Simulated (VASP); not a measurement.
A run of VASP 6.6.1 is set up as follows.

File INCAR:

```
SYSTEM = CsAs
  PREC = Accurate
  ENCUT = 600
  EDIFF = 1E-7
  ISMEAR = 0
  SIGMA = 0.1
  LREAL = .False.
  LASPH = .True.
  NELM = 60
  ALGO = Normal
  ISIF = 3
  LWAVE = .False.
  LCHARG = .False.
  GGA = PE
  IBRION = 2
  NSW = 100
  EDIFFG = -0.01
```

Contents of KPOINTS:

```
Automatic mesh
0
Gamma
  18 18 10
  0 0 0
```

POSCAR

```
CsAs
1.0
    3.7401469313      0.0000000000      0.0000000000
   -1.8700734657      3.2390622564      0.0000000000
    0.0000000000      0.0000000000      5.9623408643
Cs As
1 1
Direct
    0.0000000000      0.0000000000      0.0000000000
    0.6666666667      0.3333333333      0.5000000000
```

Potentials or basis: VASP PAW PBE potentials, release 64 (Cs_sv, As).

Run with:

```sh
$ cat potpaw_PBE.64/Cs_sv/POTCAR potpaw_PBE.64/As/POTCAR > POTCAR
$ mpirun -np 1 vasp_std > vasp.out
```

**Question.** Predict the relaxed cell.

**Answer.** a = 3.690 Å, b = 3.690 Å, c = 5.996 Å, α = 90.00°, β = 90.00°, γ = 120.00°.

**Question.** What does it give for the space group after relaxing (to 0.1 Å)?

**Answer.** P-6m2 (No. 187).

**Question.** Estimate the band gap on the k mesh.

**Answer.** Zero (bands 7 and 8 overlap by 2.96 eV).

The path:
```tsv
step	energy change (eV)	largest force (eV/Å)	pressure (GPa)	volume (Å³)
1	0.0000	0.0000	-0.22	72.23
2	-0.0015	0.0000	-0.15	71.72
3	-0.0028	0.0000	0.00	70.62
4	-0.0028	0.0000	-0.02	70.70
```

Caveat: spin-orbit coupling is left out, which moves the levels of the heavy elements.

The PBE cell relaxation behind this (2 atoms in its input) took 3.4 min of wall time on one MPI rank of Intel Xeon 6975P-C (Granite Rapids). The host was shared with other jobs, which can slow a run.
